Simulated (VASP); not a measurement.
# B2W (P6/mmm) in VASP: single point with LDA

Aim: the single point of B2W with LDA.

Program: VASP 6.6.1. These are calculated values, not measurements. Logs are shortened: lines on timing, memory, paths and dates and some standing lists are left out, and cuts for length are marked.

## 1. The cell of the first run

The structure is hexagonal, space group P6/mmm (No. 191). The conventional cell has a = 3.020 Å, b = 3.020 Å, c = 3.050 Å, α = 90.00°, β = 90.00°, γ = 120.00°. B (site symmetry -6m2) has 3 B at 1.74 Å and 6 W at 2.32 Å within 2.4 Å. Within 3.1 Å of W (site symmetry 6/mmm) lie 12 B at 2.32 Å and 8 W at 3.02 to 3.05 Å.

## 2. Single point, LDA

Input file INCAR:

```
SYSTEM = B2W
ALGO = Normal
EDIFF = 1E-6
ENCUT = 500
GGA_COMPAT = .False.
ISIF = 2
ISMEAR = 0
LASPH = .True.
LCHARG = .False.
LREAL = .False.
LWAVE = .False.
NBANDS = 17
NELM = 120
PREC = Accurate
SIGMA = 0.05
```

Input file KPOINTS:

```
k-points
0
Gamma
  18 18 14
  0 0 0
```

Input file POSCAR:

```
B2W
1.0
    3.0200000000      0.0000000000      0.0000000000
   -1.5100000000      2.6153967200      0.0000000000
    0.0000000000      0.0000000000      3.0500000000
B W
2 1
Direct
    0.3333333300      0.6666666700      0.5000000000
    0.6666666700      0.3333333300      0.5000000000
    0.0000000000      0.0000000000      0.0000000000
```

Potentials or basis: VASP PAW LDA potentials, release 64 (B, W_sv).

Command:

```
cat potpaw_LDA.64/B/POTCAR potpaw_LDA.64/W_sv/POTCAR > POTCAR
mpirun -np 1 vasp_std > vasp.out
```

OUTCAR:

```text
SYSTEM = B2W
   EDIFF = 1E-6
   ENCUT = 500
   ISIF = 2
   ISMEAR = 0
   LASPH = .True.
   LREAL = .False.
   NELM = 120
   PREC = Accurate

 ion  position               nearest neighbor table
   1  0.333  0.667  0.500-   2 1.74   2 1.74   2 1.74   3 2.32   3 2.32   3 2.32   3 2.32   3 2.32
                             3 2.32
   2  0.667  0.333  0.500-   1 1.74   1 1.74   1 1.74   3 2.32   3 2.32   3 2.32   3 2.32   3 2.32
                             3 2.32
   3  0.000  0.000  0.000-   1 2.32   2 2.32   1 2.32   2 2.32   2 2.32   2 2.32   1 2.32   1 2.32
                             2 2.32   2 2.32   1 2.32   1 2.32

  LATTYP: Found a hexagonal cell.
 ALAT       =     3.0200000000
 C/A-ratio  =     1.0099337748

  Lattice vectors:

 A1 = (   3.0200000000,   0.0000000000,   0.0000000000)
 A2 = (  -1.5100000000,   2.6153967200,   0.0000000000)
 A3 = (   0.0000000000,   0.0000000000,   3.0500000000)

Analysis of symmetry for initial positions (statically):
=====================================================================
 Subroutine PRICEL returns:
 Original cell was already a primitive cell.

 Routine SETGRP: Setting up the symmetry group for a
 hexagonal supercell.

 Subroutine GETGRP returns: Found 24 space group operations
 (whereof 24 operations were pure point group operations)
 out of a pool of 24 trial point group operations.

The static configuration has the point symmetry D_6h.

Analysis of symmetry for dynamics (positions and initial velocities):
=====================================================================
 Subroutine PRICEL returns:
 Original cell was already a primitive cell.

 Routine SETGRP: Setting up the symmetry group for a
 hexagonal supercell.

 Subroutine GETGRP returns: Found 24 space group operations
 (whereof 24 operations were pure point group operations)
 out of a pool of 24 trial point group operations.

The dynamic configuration has the point symmetry D_6h.

 Subroutine INISYM returns: Found 24 space group operations
 (whereof 24 operations are pure point group operations),
 and found     1 'primitive' translations

----------------------------------------------------------------------------------------

                                     Primitive cell

  volume of cell :      24.0904

  direct lattice vectors                    reciprocal lattice vectors
     3.020000000  0.000000000  0.000000000     0.331125828  0.191175586  0.000000000
    -1.510000000  2.615396720  0.000000000     0.000000000  0.382351172  0.000000000
     0.000000000  0.000000000  3.050000000     0.000000000  0.000000000  0.327868852

  length of vectors
     3.020000000  3.020000000  3.050000000     0.382351172  0.382351172  0.327868852

  position of ions in fractional coordinates (direct lattice)
     0.333333330  0.666666670  0.500000000
     0.666666670  0.333333330  0.500000000
     0.000000000  0.000000000  0.000000000

  ion indices of the primitive-cell ions
   primitive index   ion index
                 1           1
                 2           2
                 3           3

----------------------------------------------------------------------------------------

 KPOINTS: k-points

Automatic generation of k-mesh.
 Grid dimensions read from file:
 generate k-points for:   18   18   14

 Generating k-lattice:

  Cartesian coordinates                     Fractional coordinates (reciprocal lattice)
     0.018395879  0.010620866  0.000000000     0.055555556  0.000000000  0.000000000
     0.000000000  0.021241732  0.000000000     0.000000000  0.055555556  0.000000000
     0.000000000  0.000000000  0.023419204     0.000000000  0.000000000  0.071428571

  Length of vectors
     0.021241732  0.021241732  0.023419204

  Shift w.r.t. Gamma in fractional coordinates (k-lattice)
     0.000000000  0.000000000  0.000000000

 Subroutine IBZKPT returns following result:
 ===========================================

 Found    296 irreducible k-points:

 Following reciprocal coordinates:
            Coordinates               Weight
  0.000000  0.000000  0.000000      1.000000
  0.055556  0.000000  0.000000      6.000000
  0.111111  0.000000  0.000000      6.000000
  0.166667  0.000000  0.000000      6.000000
  0.222222  0.000000  0.000000      6.000000
  0.277778  0.000000  0.000000      6.000000
[... 16 lines left out ...]
  0.333333  0.111111  0.000000     12.000000
  0.388889  0.111111  0.000000     12.000000
 [... further k-points ...]
   k-points           NKPTS =    296   k-points in BZ     NKDIM =    296   number of bands    NBANDS=     17
   number of dos      NEDOS =    301   number of ions     NIONS =      3
   total plane-waves  NPLWV =  13824
   dimension x,y,z NGX =    24 NGY =   24 NGZ =   24
   dimension x,y,z NGXF=    48 NGYF=   48 NGZF=   48
   ions per type =               2   1
   NGX,Y,Z   is equivalent  to a cutoff of  13.21, 13.21, 13.08 a.u.
   NGXF,Y,Z  is equivalent  to a cutoff of  26.42, 26.42, 26.16 a.u.
 SYSTEM =  B2W
   PREC   = accura    normal or accurate (medium, high low for compatibility)
   ISTART =      0    job   : 0-new  1-cont  2-samecut
   ICHARG =      2    charge: 1-file 2-atom 10-const
   ISPIN  =      1    spin polarized calculation?
   LNONCOLLINEAR =      F non collinear calculations
   LSORBIT =      F    spin-orbit coupling
   LASPH  =      T    aspherical Exc in radial PAW
   ENCUT  =  500.0 eV  36.75 Ry    6.06 a.u.   5.51  5.51  5.56*2*pi/ulx,y,z
   NELM   =    120;   NELMIN=  2; NELMDL= -5     # of ELM steps
   EDIFF  = 0.1E-05   stopping-criterion for ELM
   LREAL  =      F    real-space projection
   EDIFFG = 0.1E-04   stopping-criterion for IOM
   NSW    =      0    number of steps for IOM
   IBRION =     -1    ionic relax: 0-MD 1-quasi-New 2-CG
   NFREE  =      0    steps in history (QN), initial steepest desc. (CG)
   ISIF   =      2    stress and relaxation
   ISYM   =      2    0-nonsym 1-usesym 2-fastsym
   POTIM  = 0.5000    time-step for ionic-motion
   TEBEG  =    0.0;   TEEND  =   0.0 temperature during run
   PSTRESS=    0.0 pullay stress
   NELECT =      20.0000    total number of electrons
   NUPDOWN=      -1.0000    fix difference up-down
   EMIN   =  10.00;   EMAX   =-10.00  energy-range for DOS
   EFERMI =   0.00;   METHOD = LEGACY
   ISMEAR =     0;   SIGMA  =   0.05  broadening in eV -4-tet -1-fermi 0-gaus
   EFERMI_NEDOS =   21; number of points for ismear=-14 and -15
   IALGO  =     38    algorithm
   IMIX   =      4    mixing-type and parameters
     AMIX     =   0.40;   BMIX     =  1.00
     AMIX_MAG =   1.60;   BMIX_MAG =  1.00
  volume/ion in A,a.u.               =       8.03        54.19
  Fermi-wavevector in a.u.,A,eV,Ry     =   1.538639  2.907606 32.210564  2.367410
  Thomas-Fermi vector in A             =   2.644979
   LORBIT       =      0    0 simple, 1 ext, 2 COOP (PROOUT), +10 PAW based schemes
   GGA     = CA    functional components
   LHFCALC =     F    Hartree Fock is set to
   AEXX    =    0.0000 exact exchange contribution
   IVDW    =     0    specifies the selected vdW correction
   LEPSILON=     F    determine dielectric tensor
   LRPA    =     F    only Hartree local field effects (RPA)
 non-spin polarized calculation
 Gauss-broadening in eV      SIGMA  =   0.05
  energy-cutoff  :      500.00
  volume of cell :       24.09
 maximum number of plane-waves:       636
 NGX is ok and might be reduce to    24

 number of electron      19.9999997 magnetization

 Free energy of the ion-electron system (eV)
  ---------------------------------------------------
  ext. energy  EPLUGINS =         0.00000000
  ---------------------------------------------------
  free energy    TOTEN  =       -29.26912598 eV

  energy without entropy =      -29.26790403  energy(sigma->0) =      -29.26851501

 E-fermi :  13.6692     XC(G=0): -14.1578

 val. band max:       13.6578781562   @ k =   0.1667   0.0556   0.4286
 cond. band min:      13.6811141379   @ k =   0.1111   0.0556   0.1429
 fundamental gap:      0.0232359818
 Fermi energy:        13.6691709723

 k-point     1 :       0.0000    0.0000    0.0000
  band No.  band energies     occupation
      1     -61.0601      2.00000
      2     -25.6712      2.00000
      3     -25.3958      2.00000
      4     -25.3958      2.00000
      5      -2.9484      2.00000
      6       7.3698      2.00000
[... 9 lines left out ...]
     16      17.4988      0.00000
     17      21.2396      0.00000

 k-point     2 :       0.0556    0.0000    0.0000
  band No.  band energies     occupation
      1     -61.0589      2.00000
      2     -25.6683      2.00000
      3     -25.4152      2.00000
      4     -25.4003      2.00000
      5      -2.8750      2.00000
      6       7.2200      2.00000
[... 9 lines left out ...]
     16      18.0853      0.00000
     17      21.0134      0.00000

 k-point     3 :       0.1111    0.0000    0.0000
  band No.  band energies     occupation
      1     -61.0556      2.00000
      2     -25.6600      2.00000
      3     -25.4708      2.00000
      4     -25.4132      2.00000
      5      -2.6585      2.00000
      6       6.8117      2.00000
[... 9 lines left out ...]
     16      19.2388      0.00000
     17      20.4827      0.00000

 k-point     4 :       0.1667    0.0000    0.0000
  band No.  band energies     occupation
      1     -61.0506      2.00000
      2     -25.6472      2.00000
      3     -25.5551      2.00000
      4     -25.4330      2.00000
      5      -2.3104      2.00000
      6       6.2346      2.00000
[... 9 lines left out ...]
     16      19.9588      0.00000
     17      20.5154      0.00000

 k-point     5 :       0.2222    0.0000    0.0000
  band No.  band energies     occupation
      1     -61.0444      2.00000
      2     -25.6570      2.00000
      3     -25.6314      2.00000
      4     -25.4572      2.00000
      5      -1.8479      2.00000
      6       5.5698      2.00000
[... 9 lines left out ...]
     16      20.7788      0.00000
     17      21.8972      0.00000

 k-point     6 :       0.2778    0.0000    0.0000
  band No.  band energies     occupation
      1     -61.0378      2.00000
      2     -25.7636      2.00000
      3     -25.6146      2.00000
      4     -25.4828      2.00000
      5      -1.2928      2.00000
      6       4.8688      2.00000
[... 9 lines left out ...]
     16      22.1350      0.00000
     17      23.3615      0.00000

 k-point     7 :       0.3333    0.0000    0.0000
  band No.  band energies     occupation
      1     -61.0316      2.00000
      2     -25.8622      2.00000
      3     -25.5988      2.00000
      4     -25.5067      2.00000
      5      -0.6716      2.00000
      6       4.1593      2.00000
[... 9 lines left out ...]
     16      22.7528      0.00000
     17      23.9179      0.00000

 k-point     8 :       0.3889    0.0000    0.0000
  band No.  band energies     occupation
      1     -61.0266      2.00000
      2     -25.9415      2.00000
      3     -25.5859      2.00000
      4     -25.5261      2.00000
      5      -0.0208      2.00000
      6       3.4636      2.00000
[... 9 lines left out ...]
     16      22.1034      0.00000
     17      25.2533      0.00000
[... 203 lines left out ...]
      1     -61.0478      2.00000
      2     -25.6401      2.00000
      3     -25.5946      2.00000
      4     -25.4507      2.00000
      5      -2.1066      2.00000
      6       6.0060      2.00000
[... 9 lines left out ...]
     16      20.0952      0.00000
     17      20.8518      0.00000

 k-point    20 :       0.1667    0.1111    0.0000
  band No.  band energies     occupation
      1     -61.0420      2.00000
      2     -25.6827      2.00000
      3     -25.6253      2.00000
      4     -25.4808      2.00000
      5      -1.6510      2.00000
      6       5.4531      2.00000
[... 9 lines left out ...]
     16      21.1875      0.00000
     17      22.0524      0.00000

 k-point    21 :       0.2222    0.1111    0.0000
  band No.  band energies     occupation
      1     -61.0358      2.00000
      2     -25.7746      2.00000
      3     -25.6095      2.00000
      4     -25.5131      2.00000
      5      -1.0999      2.00000
      6       4.8464      2.00000
[... 9 lines left out ...]
     16      22.3585      0.00000
     17      23.2798      0.00000

 k-point    22 :       0.2778    0.1111    0.0000
  band No.  band energies     occupation
      1     -61.0300      2.00000
      2     -25.8596      2.00000
      3     -25.5946      2.00000
      4     -25.5434      2.00000
      5      -0.4774      2.00000
      6       4.2033      2.00000
[... 9 lines left out ...]
     16      23.1188      0.00000
     17      23.5925      0.00000

 k-point    23 :       0.3333    0.1111    0.0000
  band No.  band energies     occupation
      1     -61.0252      2.00000
      2     -25.9280      2.00000
      3     -25.5825      2.00000
      4     -25.5681      2.00000
      5       0.1834      2.00000
      6       3.5411      2.00000
[... 9 lines left out ...]
     16      22.4000      0.00000
     17      24.8395      0.00000

 k-point    24 :       0.3889    0.1111    0.0000
  band No.  band energies     occupation
      1     -61.0221      2.00000
      2     -25.9722      2.00000
      3     -25.5842      2.00000
      4     -25.5745      2.00000
      5       0.8122      2.00000
      6       2.9160      2.00000
[... 9 lines left out ...]
     16      22.6317      0.00000
     17      26.0030      0.00000

 [... further k-points ...]

------------------------ aborting loop because EDIFF is reached ----------------------------------------

  FORCE on cell =-STRESS in cart. coord.  units (eV):
  Direction    XX          YY          ZZ          XY          YZ          ZX
  --------------------------------------------------------------------------------------
  -------------------------------------------------------------------------------------
  Total        2.8172442      2.8172442      5.2842695     -0.0000000     -0.0000000      0.0000000
  in kB      187.3659681    187.3659682    351.4399930     -0.0000000     -0.0000000      0.0000000
  external PRESSURE =     242.0573098 kB  Pullay stress =       0.0000000 kB

 VOLUME and BASIS-vectors are now :
 -----------------------------------------------------------------------------
  energy-cutoff  :      500.00
  volume of cell :       24.09
      direct lattice vectors                 reciprocal lattice vectors
     3.020000000  0.000000000  0.000000000     0.331125828  0.191175586  0.000000000
    -1.510000000  2.615396720  0.000000000     0.000000000  0.382351172  0.000000000
     0.000000000  0.000000000  3.050000000     0.000000000  0.000000000  0.327868852

 POSITION                                       TOTAL-FORCE (eV/Angst)
 -----------------------------------------------------------------------------------
     -0.00000      1.74360      1.52500         0.000000     -0.000000     -0.000000
      1.51000      0.87180      1.52500        -0.000000      0.000000      0.000000
      0.00000      0.00000      0.00000        -0.000000      0.000000     -0.000000
 -----------------------------------------------------------------------------------
    total drift:                                0.000000     -0.000000     -0.000000

  FREE ENERGIE OF THE ION-ELECTRON SYSTEM (eV)
  ---------------------------------------------------
  free  energy   TOTEN  =       -29.2691259847 eV

  energy  without entropy=      -29.2679040330  energy(sigma->0) =      -29.26851501
```

Wall time 67 s (1 thread of Intel Xeon (Emerald Rapids), shared host); peak memory 0.22 GiB.

Results:

```
Free energy            : -29.2691 eV
Pressure               : 24.2 GPa
Band gap on the k mesh : zero (bands 10 and 11 overlap by 4.79 eV)
```

Caveat: the stress differs along the axes, from 19 to 35 GPa; spin-orbit coupling is left out, which moves the levels of the heavy elements.

The gap in the log of VASP goes by the Fermi energy; the results here count the filled bands.